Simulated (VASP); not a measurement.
Here is a VASP 6.6.1 calculation.

INCAR

```
PREC     = Accurate       # precision mode
ENCUT    = 820            # plane-wave cutoff, eV
EDIFF    = 1E-6           # SCF threshold, eV
ISMEAR   = 0              # smearing method
SIGMA    = 0.15           # smearing width, eV
LREAL    = F              # projectors in reciprocal space
LASPH    = T              # aspherical terms in the spheres
NELM     = 120            # most SCF steps
ALGO     = Normal         # electronic algorithm
ISIF     = 2              # what is computed and relaxed
LWAVE    = F              # write WAVECAR
LCHARG   = F              # write CHGCAR
GGA      = PS             # functional
NBANDS   = 26             # bands
GGA_COMPAT= F
```

File KPOINTS:

```
Automatic mesh
0
Gamma
  14 14 14
```

POSCAR

```
Cu
1.0
    1.2147975457     -3.9598457492      0.0000000000
    1.2147975457      3.9598457492      0.0000000000
    0.0000000000      0.0000000000      2.4677050578
Cu
2
Direct
    0.1338530443      0.8661469557      0.2500000000
    0.8661469557      0.1338530443      0.7500000000
```

Potentials or basis: VASP PAW PBE potentials, release 64 (Cu_sv_GW).

The run is started by

```bash
$ cat potpaw_PBE.64/Cu_sv_GW/POTCAR > POTCAR
$ mpirun -np 1 vasp_std > vasp.out
```

(1) What does it give for the pressure?

(2) What does it give for the band gap on the k mesh?

(3) Estimate the largest force.

## Answers

(1) -1.4 GPa.

(2) zero (bands 19 and 20 overlap by 5.56 eV).

(3) 0.006 eV/Å.

Caveat: the PAW data sets were made with another functional, which shifts forces and pressure a little.

The PBEsol single point behind this (2 atoms in its input) took 5.4 min on one MPI rank of AMD EPYC 9R45 (Zen 5). The host was shared with other jobs.
